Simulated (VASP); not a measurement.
Wanted: the native input for a VASP 6.6.1 run.

```yaml
Task: single point
Functional: PBE
Potentials_or_basis: VASP PAW PBE potentials, release 64 (Ni)
Cutoff: 600 eV
k_mesh: 14 × 14 × 14
Occupations: tetrahedron
Spin: no spin polarisation
Dipole_correction: no
Further_INCAR_settings: ALGO = Normal; EDIFF = 1e-06; NBANDS = 11
```

The structure of Ni lies in POSCAR:

```
Ni
1.0
    0.0000000000      1.7678000000      1.7678000000
    1.7678000000      0.0000000000      1.7678000000
    1.7678000000      1.7678000000      0.0000000000
Ni
1
Direct
    0.0000000000      0.0000000000      0.0000000000
```

These files were run (other wordings do the same):

INCAR

```
SYSTEM = Ni
PREC = Accurate
ENCUT = 600
EDIFF = 1E-6
ISMEAR = -5
SIGMA = 0.1
LREAL = .FALSE.
LASPH = .TRUE.
NELM = 120
ALGO = Normal
ISIF = 2
LWAVE = .FALSE.
LCHARG = .FALSE.
GGA = PE
NBANDS = 11
GGA_COMPAT = .FALSE.
```

KPOINTS

```
Automatic mesh
0
G
  14 14 14
  0 0 0
```

Potentials or basis: VASP PAW PBE potentials, release 64 (Ni).

Command:

```sh
$ cat potpaw_PBE.64/Ni/POTCAR > POTCAR
$ mpirun -np 1 vasp_std > vasp.out
```

Results of the run:

| Quantity | Value |
| --- | --- |
| Pressure | -4.2 GPa |
| Band gap on the k mesh | zero (band 5 reaches 9.13 eV, above the bottom of band 6 at 8.19 eV) |

Caveat: the run has no spin polarisation; tetrahedron occupations give inexact forces and stress in metals.

Run time: 8.2 s on 1 thread of Intel(R) Xeon(R) Platinum 8488C (Sapphire Rapids), with other jobs on the host, peak memory 0.13 GiB.
